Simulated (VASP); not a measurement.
# SiO2 (Ama2) in VASP: settings compared

The runs below take SiO2 through single point, with PBE, LDA.

Everything below comes from runs of VASP 6.6.1. Logs are shortened: lines on timing, memory, paths and dates and some standing lists are left out, and cuts for length are marked.

## (1) The cell of the first run

It takes space group Ama2 (No. 40, orthorhombic). The conventional cell has a = 8.277 Å, b = 8.809 Å, c = 4.962 Å, α = 90.00°, β = 90.00°, γ = 90.00°. Si (site symmetry 1) has 4 O at 1.61 Å within 2.1 Å. Within 2.1 Å of O (site symmetry 1) lie 2 Si at 1.61 Å. O (site symmetry 2) has 2 Si at 1.61 Å within 2.1 Å. Within 2.1 Å of O (site symmetry m) lie 2 Si at 1.61 Å.

## (2) Single point, PBE

Input file INCAR:

```
SYSTEM = SiO2
PREC = Accurate
ENCUT = 600
EDIFF = 1E-6
ISMEAR = -1
SIGMA = 0.05
LREAL = .FALSE.
LASPH = .TRUE.
NELM = 120
ALGO = Normal
ISIF = 2
LWAVE = .FALSE.
LCHARG = .FALSE.
GGA = PE
NBANDS = 44
GGA_COMPAT = .FALSE.
```

Input file KPOINTS:

```
Automatic mesh
0
G
  2 4 4
  0 0 0
```

Input file POSCAR:

```
SiO2
1.0
    8.2770600300      0.0000000000      0.0000000000
    0.0000000000      4.4043379700      2.4810154021
    0.0000000000     -4.4043379700      2.4810154021
Si O
4 8
Direct
    0.0626709400      0.6597634300      0.3313265200
    0.5626709400      0.3313265200      0.6597634300
    0.4373290600      0.6597634300      0.3313265200
    0.9373290600      0.3313265200      0.6597634300
    0.9566802700      0.9680721200      0.5346744700
    0.5000000000      0.3965832200      0.3965832200
    0.0433197300      0.5346744700      0.9680721200
    0.7500000000      0.4263874800      0.7387680100
    0.4566802700      0.5346744700      0.9680721200
    0.2500000000      0.7387680100      0.4263874800
    0.5433197300      0.9680721200      0.5346744700
    0.0000000000      0.3965832200      0.3965832200
```

Potentials or basis: VASP PAW PBE potentials, release 64 (Si, O).

On the command line:

```
$ cat potpaw_PBE.64/Si/POTCAR potpaw_PBE.64/O/POTCAR > POTCAR
$ mpirun -np 1 vasp_std > vasp.out
```

OUTCAR:

```text
SYSTEM = SiO2
   PREC = Accurate
   ENCUT = 600
   EDIFF = 1E-6
   ISMEAR = -1
   LREAL = .FALSE.
   LASPH = .TRUE.
   NELM = 120
   ISIF = 2
   GGA = PE

 ion  position               nearest neighbor table
   1  0.063  0.660  0.331-   7 1.61   5 1.61  10 1.61  12 1.61   4 3.07   4 3.08   4 3.08   3 3.10

   2  0.563  0.331  0.660-  11 1.61   9 1.61   8 1.61   6 1.61   3 3.07   3 3.08   3 3.08   4 3.10

   3  0.437  0.660  0.331-   9 1.61  11 1.61  10 1.61   6 1.61   2 3.07   2 3.08   2 3.08   1 3.10

   4  0.937  0.331  0.660-   5 1.61   7 1.61   8 1.61  12 1.61   1 3.07   1 3.08   1 3.08   2 3.10

   5  0.957  0.968  0.535-   4 1.61   1 1.61
   6  0.500  0.397  0.397-   2 1.61   3 1.61
   7  0.043  0.535  0.968-   1 1.61   4 1.61
   8  0.750  0.426  0.739-   2 1.61   4 1.61
   9  0.457  0.535  0.968-   3 1.61   2 1.61
  10  0.250  0.739  0.426-   1 1.61   3 1.61
  11  0.543  0.968  0.535-   2 1.61   3 1.61
  12  0.000  0.397  0.397-   1 1.61   4 1.61

  LATTYP: Found a base centered orthorhombic cell.
 ALAT       =     4.9620308042
 B/A-ratio  =     1.7752158920
 C/A-ratio  =     1.6680791306

  Lattice vectors:

 A1 = (   0.0000000000,   4.4043379700,   2.4810154021)
 A2 = (   0.0000000000,  -4.4043379700,   2.4810154021)
 A3 = (   8.2770600300,   0.0000000000,   0.0000000000)

Analysis of symmetry for initial positions (statically):
=====================================================================
 Subroutine PRICEL returns:
 Original cell was already a primitive cell.

 Routine SETGRP: Setting up the symmetry group for a
 base centered orthorhombic supercell.

 Subroutine GETGRP returns: Found  4 space group operations
 (whereof  2 operations were pure point group operations)
 out of a pool of  8 trial point group operations.

The static configuration has the point symmetry C_2 .
 The point group associated with its full space group is C_2v.

Analysis of symmetry for dynamics (positions and initial velocities):
=====================================================================
 Subroutine PRICEL returns:
 Original cell was already a primitive cell.

 Routine SETGRP: Setting up the symmetry group for a
 base centered orthorhombic supercell.

 Subroutine GETGRP returns: Found  4 space group operations
 (whereof  2 operations were pure point group operations)
 out of a pool of  8 trial point group operations.

The dynamic configuration has the point symmetry C_2 .
 The point group associated with its full space group is C_2v.

 Subroutine INISYM returns: Found  4 space group operations
 (whereof  2 operations are pure point group operations),
 and found     1 'primitive' translations

----------------------------------------------------------------------------------------

                                     Primitive cell

  volume of cell :     180.8907

  direct lattice vectors                    reciprocal lattice vectors
     8.277060030  0.000000000  0.000000000     0.120815845  0.000000000  0.000000000
     0.000000000  4.404337970  2.481015402     0.000000000  0.113524440  0.201530389
     0.000000000 -4.404337970  2.481015402     0.000000000 -0.113524440  0.201530389

  length of vectors
     8.277060030  5.055059879  5.055059879     0.120815845  0.231305634  0.231305634

  position of ions in fractional coordinates (direct lattice)
     0.062670940  0.659763430  0.331326520
     0.562670940  0.331326520  0.659763430
     0.437329060  0.659763430  0.331326520
     0.937329060  0.331326520  0.659763430
     0.956680270  0.968072120  0.534674470
     0.500000000  0.396583220  0.396583220
     0.043319730  0.534674470  0.968072120
     0.750000000  0.426387480  0.738768010
     0.456680270  0.534674470  0.968072120
     0.250000000  0.738768010  0.426387480
     0.543319730  0.968072120  0.534674470
     0.000000000  0.396583220  0.396583220

  ion indices of the primitive-cell ions
   primitive index   ion index
                 1           1
                 2           2
                 3           3
                 4           4
                 5           5
                 6           6
                 7           7
                 8           8
                 9           9
                10          10
                11          11
                12          12

----------------------------------------------------------------------------------------

 KPOINTS: Automatic mesh

Automatic generation of k-mesh.
 Grid dimensions read from file:
 generate k-points for:    2    4    4

 Generating k-lattice:

  Cartesian coordinates                     Fractional coordinates (reciprocal lattice)
     0.060407922  0.000000000  0.000000000     0.500000000  0.000000000  0.000000000
     0.000000000  0.028381110  0.050382597     0.000000000  0.250000000  0.000000000
     0.000000000 -0.028381110  0.050382597     0.000000000  0.000000000  0.250000000

  Length of vectors
     0.060407922  0.057826408  0.057826408

  Shift w.r.t. Gamma in fractional coordinates (k-lattice)
     0.000000000  0.000000000  0.000000000

 Subroutine IBZKPT returns following result:
 ===========================================

 Found     14 irreducible k-points:

 Following reciprocal coordinates:
            Coordinates               Weight
  0.000000  0.000000  0.000000      1.000000
  0.500000  0.000000  0.000000      1.000000
  0.000000  0.250000  0.000000      4.000000
  0.500000  0.250000  0.000000      4.000000
  0.000000  0.500000  0.000000      2.000000
  0.500000  0.500000  0.000000      2.000000
  0.000000  0.250000  0.250000      2.000000
  0.500000  0.250000  0.250000      2.000000
  0.000000  0.500000  0.250000      4.000000
  0.500000  0.500000  0.250000      4.000000
  0.000000 -0.250000  0.250000      2.000000
  0.500000 -0.250000  0.250000      2.000000
  0.000000  0.500000  0.500000      1.000000
  0.500000  0.500000  0.500000      1.000000
   k-points           NKPTS =     14   k-points in BZ     NKDIM =     14   number of bands    NBANDS=     44
   number of dos      NEDOS =    301   number of ions     NIONS =     12
   total plane-waves  NPLWV = 112000
   dimension x,y,z NGX =    70 NGY =   40 NGZ =   40
   dimension x,y,z NGXF=   140 NGYF=   80 NGZF=   80
   ions per type =               4   8
   NGX,Y,Z   is equivalent  to a cutoff of  14.06, 13.15, 13.15 a.u.
   NGXF,Y,Z  is equivalent  to a cutoff of  28.12, 26.31, 26.31 a.u.
 SYSTEM =  SiO2
   PREC   = accura    normal or accurate (medium, high low for compatibility)
   ISTART =      0    job   : 0-new  1-cont  2-samecut
   ICHARG =      2    charge: 1-file 2-atom 10-const
   ISPIN  =      1    spin polarized calculation?
   LNONCOLLINEAR =      F non collinear calculations
   LSORBIT =      F    spin-orbit coupling
   LASPH  =      T    aspherical Exc in radial PAW
   ENCUT  =  600.0 eV  44.10 Ry    6.64 a.u.  16.53 10.10 10.10*2*pi/ulx,y,z
   NELM   =    120;   NELMIN=  2; NELMDL= -5     # of ELM steps
   EDIFF  = 0.1E-05   stopping-criterion for ELM
   LREAL  =      F    real-space projection
   EDIFFG = 0.1E-04   stopping-criterion for IOM
   NSW    =      0    number of steps for IOM
   IBRION =     -1    ionic relax: 0-MD 1-quasi-New 2-CG
   NFREE  =      0    steps in history (QN), initial steepest desc. (CG)
   ISIF   =      2    stress and relaxation
   ISYM   =      2    0-nonsym 1-usesym 2-fastsym
   POTIM  = 0.5000    time-step for ionic-motion
   TEBEG  =    0.0;   TEEND  =   0.0 temperature during run
   PSTRESS=    0.0 pullay stress
   NELECT =      64.0000    total number of electrons
   NUPDOWN=      -1.0000    fix difference up-down
   EMIN   =  10.00;   EMAX   =-10.00  energy-range for DOS
   EFERMI =   0.00;   METHOD = LEGACY
   ISMEAR =    -1;   SIGMA  =   0.05  broadening in eV -4-tet -1-fermi 0-gaus
   EFERMI_NEDOS =   21; number of points for ismear=-14 and -15
   IALGO  =     38    algorithm
   IMIX   =      4    mixing-type and parameters
     AMIX     =   0.40;   BMIX     =  1.00
     AMIX_MAG =   1.60;   BMIX_MAG =  1.00
  volume/ion in A,a.u.               =      15.07       101.73
  Fermi-wavevector in a.u.,A,eV,Ry     =   1.157878  2.188072 18.241075  1.340681
  Thomas-Fermi vector in A             =   2.294485
   LORBIT       =      0    0 simple, 1 ext, 2 COOP (PROOUT), +10 PAW based schemes
   GGA     = PE    functional components
   LHFCALC =     F    Hartree Fock is set to
   AEXX    =    0.0000 exact exchange contribution
   IVDW    =     0    specifies the selected vdW correction
   LEPSILON=     F    determine dielectric tensor
   LRPA    =     F    only Hartree local field effects (RPA)
 non-spin polarized calculation
  energy-cutoff  :      600.00
  volume of cell :      180.89
 maximum number of plane-waves:      6064
 NGX is ok and might be reduce to    70
   NGX = 33   NGY = 21   NGZ = 21

 number of electron      64.0000015 magnetization

 Free energy of the ion-electron system (eV)
  ---------------------------------------------------
  ext. energy  EPLUGINS =         0.00000000
  ---------------------------------------------------
  free energy    TOTEN  =       -94.91464970 eV

  energy without entropy =      -94.91464970  energy(sigma->0) =      -94.91464970

 E-fermi :   0.7978     XC(G=0):  -8.1203

 val. band max:       -0.3734384690   @ k =   0.0000   0.0000   0.0000
 cond. band min:       5.4292417483   @ k =   0.0000   0.0000   0.0000
 fundamental gap:      5.8026802173
 Fermi energy:         0.7977914307

 k-point     1 :       0.0000    0.0000    0.0000
  band No.  band energies     occupation
      1     -19.6917      2.00000
      2     -19.2547      2.00000
      3     -18.2670      2.00000
      4     -17.6277      2.00000
      5     -17.6255      2.00000
      6     -17.5879      2.00000
[... 36 lines left out ...]
     43      11.3158      0.00000
     44      11.3484      0.00000
[... 570 lines left out ...]
      4     -18.4217      2.00000
      5     -17.6316      2.00000
      6     -17.6316      2.00000
[... 36 lines left out ...]
     43      11.2522      0.00000
     44      11.2529      0.00000

------------------------ aborting loop because EDIFF is reached ----------------------------------------

  FORCE on cell =-STRESS in cart. coord.  units (eV):
  Direction    XX          YY          ZZ          XY          YZ          ZX
  --------------------------------------------------------------------------------------
  -------------------------------------------------------------------------------------
  Total        4.8662418      4.8004716      5.0566536      0.0000000      0.0000000      0.0000000
  in kB       43.1010720     42.5185343     44.7875789      0.0000000      0.0000000      0.0000000
  external PRESSURE =      43.4690617 kB  Pullay stress =       0.0000000 kB

 VOLUME and BASIS-vectors are now :
 -----------------------------------------------------------------------------
  energy-cutoff  :      600.00
  volume of cell :      180.89
      direct lattice vectors                 reciprocal lattice vectors
     8.277060030  0.000000000  0.000000000     0.120815845  0.000000000  0.000000000
     0.000000000  4.404337970  2.481015402     0.000000000  0.113524440  0.201530389
     0.000000000 -4.404337970  2.481015402     0.000000000 -0.113524440  0.201530389

 POSITION                                       TOTAL-FORCE (eV/Angst)
 -----------------------------------------------------------------------------------
      0.51873      1.44655      2.45891         0.007972      0.007196      0.003199
      4.65726     -1.44655      2.45891         0.007972     -0.007196      0.003199
      3.61980      1.44655      2.45891        -0.007972      0.007196      0.003199
      7.75833     -1.44655      2.45891        -0.007972     -0.007196      0.003199
      7.91850      1.90883      3.72834        -0.190601     -0.171407      0.013159
      4.13853      0.00000      1.96786         0.000000      0.000000     -0.266948
      0.35856     -1.90883      3.72834         0.190601      0.171407      0.013159
      6.20780     -1.37583      2.89077         0.000000      0.022142      0.234232
      3.77997     -1.90883      3.72834        -0.190601      0.171407      0.013159
      2.06927      1.37583      2.89077         0.000000     -0.022142      0.234232
      4.49709      1.90883      3.72834         0.190601     -0.171407      0.013159
      0.00000      0.00000      1.96786         0.000000      0.000000     -0.266948
 -----------------------------------------------------------------------------------
    total drift:                                0.000000      0.000000      0.000719

  FREE ENERGIE OF THE ION-ELECTRON SYSTEM (eV)
  ---------------------------------------------------
  free  energy   TOTEN  =       -94.9146497009 eV

  energy  without entropy=      -94.9146497008  energy(sigma->0) =      -94.91464970
```

Run time: 3.3 min. Hardware: 1 thread of Oxide Virtual Turin-like, shared host; peak memory 0.32 GiB.

Results:

```yaml
Free_energy: -94.9146 eV
Pressure: 4.3 GPa
Largest_force: 0.267 eV/Å
Band_gap_on_the_k_mesh: 5.80 eV
```

Forces in eV/Å, atoms in the order of the input:
```
Si   0.008  0.007  0.003
Si   0.008 -0.007  0.003
Si  -0.008  0.007  0.003
Si  -0.008 -0.007  0.003
O   -0.191 -0.171  0.013
O    0.000  0.000 -0.267
O    0.191  0.171  0.013
O    0.000  0.022  0.234
O   -0.191  0.171  0.013
O    0.000 -0.022  0.234
O    0.191 -0.171  0.013
O    0.000  0.000 -0.267
```

Caveat: the cell stands under pressure.

## (3) Single point, LDA

This run uses another cell than the first one, of 14.94 Å³/atom.

Input file INCAR:

```
SYSTEM = SiO2
  PREC = Accurate
  ENCUT = 600
  EDIFF = 1E-6
  ISMEAR = -1
  SIGMA = 0.05
  LREAL = .False.
  LASPH = .True.
  NELM = 120
  ALGO = Normal
  ISIF = 2
  LWAVE = .False.
  LCHARG = .False.
  GGA = CA
  NBANDS = 44
  GGA_COMPAT = .False.
```

Input file KPOINTS:

```
Automatic mesh
0
Gamma
  4 6 6
  0 0 0
```

Input file POSCAR:

```
SiO2
1.0
    8.2527897952      0.0000000000      0.0000000000
    0.0000000000      4.3814558027      2.4788931628
    0.0000000000     -4.3814558027      2.4788931628
Si O
4 8
Direct
    0.0626419131      0.6600405907      0.3309927071
    0.5626419131      0.3309927071      0.6600405907
    0.4373580869      0.6600405907      0.3309927071
    0.9373580869      0.3309927071      0.6600405907
    0.9569043864      0.9679214468      0.5356283818
    0.5000000000      0.3963553001      0.3963553001
    0.0430956136      0.5356283818      0.9679214468
    0.7500000000      0.4249090021      0.7392091549
    0.4569043864      0.5356283818      0.9679214468
    0.2500000000      0.7392091549      0.4249090021
    0.5430956136      0.9679214468      0.5356283818
    0.0000000000      0.3963553001      0.3963553001
```

Potentials or basis: VASP PAW LDA potentials, release 64 (Si, O).

On the command line:

```
$ cat potpaw_LDA.64/Si/POTCAR potpaw_LDA.64/O/POTCAR > POTCAR
$ mpirun -np 1 vasp_std > vasp.out
```

OUTCAR:

```text
SYSTEM = SiO2
   PREC = Accurate
   ENCUT = 600
   EDIFF = 1E-6
   ISMEAR = -1
   LREAL = .False.
   LASPH = .True.
   NELM = 120
   ISIF = 2
   GGA = CA

 ion  position               nearest neighbor table
   1  0.063  0.660  0.331-  10 1.61   7 1.61   5 1.61  12 1.61   4 3.06   4 3.08   4 3.08   3 3.09

   2  0.563  0.331  0.660-   8 1.61  11 1.61   9 1.61   6 1.61   3 3.06   3 3.08   3 3.08   4 3.09

   3  0.437  0.660  0.331-  10 1.61   9 1.61  11 1.61   6 1.61   2 3.06   2 3.08   2 3.08   1 3.09

   4  0.937  0.331  0.660-   8 1.61   5 1.61   7 1.61  12 1.61   1 3.06   1 3.08   1 3.08   2 3.09

   5  0.957  0.968  0.536-   4 1.61   1 1.61
   6  0.500  0.396  0.396-   2 1.61   3 1.61
   7  0.043  0.536  0.968-   1 1.61   4 1.61
   8  0.750  0.425  0.739-   2 1.61   4 1.61
   9  0.457  0.536  0.968-   3 1.61   2 1.61
  10  0.250  0.739  0.425-   1 1.61   3 1.61
  11  0.543  0.968  0.536-   2 1.61   3 1.61
  12  0.000  0.396  0.396-   1 1.61   4 1.61

  LATTYP: Found a base centered orthorhombic cell.
[... 220 lines left out ...]
      6     -17.4907      2.00000
[... 1117 lines left out ...]
     43      10.3172      0.00000
     44      10.7885      0.00000

 [... further k-points ...]

------------------------ aborting loop because EDIFF is reached ----------------------------------------

  FORCE on cell =-STRESS in cart. coord.  units (eV):
  Direction    XX          YY          ZZ          XY          YZ          ZX
  --------------------------------------------------------------------------------------
  -------------------------------------------------------------------------------------
  Total        0.3099996      0.3288837      0.2912532      0.0000000      0.0000000      0.0000000
  in kB        2.7705414      2.9393139      2.6030003      0.0000000      0.0000000      0.0000000
  external PRESSURE =       2.7709519 kB  Pullay stress =       0.0000000 kB

 VOLUME and BASIS-vectors are now :
 -----------------------------------------------------------------------------
  energy-cutoff  :      600.00
  volume of cell :      179.27
      direct lattice vectors                 reciprocal lattice vectors
     8.252789795  0.000000000  0.000000000     0.121171146  0.000000000  0.000000000
     0.000000000  4.381455803  2.478893163     0.000000000  0.114117321  0.201702924
     0.000000000 -4.381455803  2.478893163     0.000000000 -0.114117321  0.201702924

 POSITION                                       TOTAL-FORCE (eV/Angst)
 -----------------------------------------------------------------------------------
      0.51697      1.44171      2.45667         0.002437     -0.000800      0.002714
      4.64337     -1.44171      2.45667         0.002437      0.000800      0.002714
      3.60942      1.44171      2.45667        -0.002437     -0.000800      0.002714
      7.73582     -1.44171      2.45667        -0.002437      0.000800      0.002714
      7.89713      1.89407      3.72714        -0.015086     -0.013025      0.001165
      4.12639      0.00000      1.96504        -0.000000      0.000000     -0.024682
      0.35566     -1.89407      3.72714         0.015086      0.013025      0.001165
      6.18959     -1.37709      2.88572        -0.000000      0.004838      0.016923
      3.77074     -1.89407      3.72714        -0.015086      0.013025      0.001165
      2.06320      1.37709      2.88572        -0.000000     -0.004838      0.016923
      4.48205      1.89407      3.72714         0.015086     -0.013025      0.001165
      0.00000      0.00000      1.96504        -0.000000      0.000000     -0.024682
 -----------------------------------------------------------------------------------
    total drift:                                0.000000     -0.000000      0.001064

  FREE ENERGIE OF THE ION-ELECTRON SYSTEM (eV)
  ---------------------------------------------------
  free  energy   TOTEN  =      -103.7798461202 eV

  energy  without entropy=     -103.7798461202  energy(sigma->0) =     -103.77984612
```

Wall time 9.4 min (1 thread of Oxide Virtual Turin-like, shared host); peak memory 0.38 GiB.

What came out:

| Item | Value |
| --- | --- |
| Free energy | -103.7798 eV |
| Pressure | 0.3 GPa |
| Largest force | 0.025 eV/Å |
| Band gap on the k mesh | 5.63 eV |

Forces in eV/Å, atoms in the order of the input:
```
Si   0.002 -0.001  0.003
Si   0.002  0.001  0.003
Si  -0.002 -0.001  0.003
Si  -0.002  0.001  0.003
O   -0.015 -0.013  0.001
O    0.000  0.000 -0.025
O    0.015  0.013  0.001
O    0.000  0.005  0.017
O   -0.015  0.013  0.001
O    0.000 -0.005  0.017
O    0.015 -0.013  0.001
O    0.000  0.000 -0.025
```

A k mesh can miss the band edges.
